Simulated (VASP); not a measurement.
Crystal: HPbNO4.

```
H Pb N O
1.0
     4.27531   -0.00040    0.00636
    -2.08399    5.20775   -0.04907
    -2.12377   -1.86574    4.91491
H Pb N O
1 1 1 4
Direct
  0.99073 0.03330 0.90994
  0.50274 0.81989 0.14287
  0.00838 0.47408 0.50265
  0.99816 0.92741 0.02877
  0.19467 0.73435 0.60852
  0.81673 0.35882 0.24556
  0.01381 0.33121 0.65217
```

Base run:

| Property | Result |
| --- | --- |
| Program | VASP 6.6.1 |
| Functional | PBEsol |
| Potentials or basis | VASP PAW PBE potentials, release 64 (H, Pb_d, N, O) |
| Cutoff | 520 eV |
| k mesh | 8 × 6 × 6 |
| Occupations | fermi-dirac, width 0.05 eV |
| Spin | no spin polarisation |

Its results: band gap on the k mesh 2.79 eV (least direct gap 3.15 eV); pressure -1.8 GPa; largest force 0.409 eV/Å.

Task: The run is repeated on the same cell with these changes: functional from PBEsol to HSE06; k mesh from 8 × 6 × 6 to 4 × 3 × 3. What comes out?

Result: Band gap on the k mesh 4.16 eV (least direct gap 4.44 eV); pressure -3.0 GPa; largest force 1.011 eV/Å.

Several settings changed at once.

Caveats: some runs use coarse meshes; the PAW data sets were made with another functional, which shifts forces and pressure a little; spin-orbit coupling is left out, which moves the levels of the heavy elements.

A k mesh can miss the band edges.

Wall time of the runs with 7 atoms in the input: PBEsol single point, 8.8 min on one MPI rank of AMD EPYC 7R43 (Zen 3); HSE06 single point, 38 min on 2 MPI ranks of Intel Xeon Platinum 8259CL (Skylake/Cascade Lake). Launch command of the longer: `mpirun -np 2 vasp_std > vasp.out`. The times give a sense of scale, and aren't a controlled comparison. The hosts were shared with other jobs, which can slow a run.
